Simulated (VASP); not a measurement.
Ti3As4: single point with PBE

The system is Ti3As4.

```
Ti As
1.0
     5.59795    0.00000    0.00000
     0.00000    5.59795    0.00000
     0.00000    0.00000    5.59795
Ti As
3 4
Cartesian
  0.0000 0.0000 2.7990
  2.7990 0.0000 0.0000
  0.0000 2.7990 0.0000
  4.1094 4.1094 4.1094
  1.4886 1.4886 4.1094
  1.4886 4.1094 1.4886
  4.1094 1.4886 1.4886
```

```
Program                : VASP 6.6.1
Task                   : single point
Functional             : PBE
Potentials or basis    : VASP PAW PBE potentials, release 64 (Ti_sv, As)
Cutoff                 : 500 eV
k mesh                 : 6 × 6 × 6
Occupations            : gaussian, width 0.02 eV
Spin                   : no spin polarisation
Dipole correction      : no
Further INCAR settings : ALGO = Normal; EDIFF = 1e-06; NBANDS = 37
```

| Quantity | Value |
| --- | --- |
| Pressure | 0.1 GPa |
| Largest force | 0.015 eV/Å |
| Band gap on the k mesh | 0.67 eV (least direct gap 0.75 eV) |

Forces on the atoms (eV/Å):
```
Ti   0.000  0.000  0.000
Ti   0.000  0.000  0.000
Ti   0.000  0.000  0.000
As  -0.009 -0.009 -0.009
As   0.009  0.009 -0.009
As   0.009 -0.009  0.009
As  -0.009  0.009  0.009
```

Levels at points of the mesh, in eV from the valence-band top:
```
           k point  band 25  band 26  band 27  band 28  band 29  band 30  band 31  band 32
(0.00, 0.00, 0.00)    -0.57    -0.15    -0.15    -0.15     1.18     1.18     1.18     1.38
(0.50, 0.00, 0.00)    -0.75    -0.75    -0.23    -0.23     0.72     1.07     1.07     1.12
(0.50, 0.50, 0.00)    -0.98    -0.67    -0.10    -0.10     1.00     1.29     1.29     1.70
(0.50, 0.50, 0.50)    -0.98    -0.26    -0.26    -0.26     1.49     1.49     1.49     1.56
```

It took 2.5 min on 1 thread of Intel Xeon 8481C (shared host), peak memory 0.32 GiB.

A k mesh can miss the band edges.
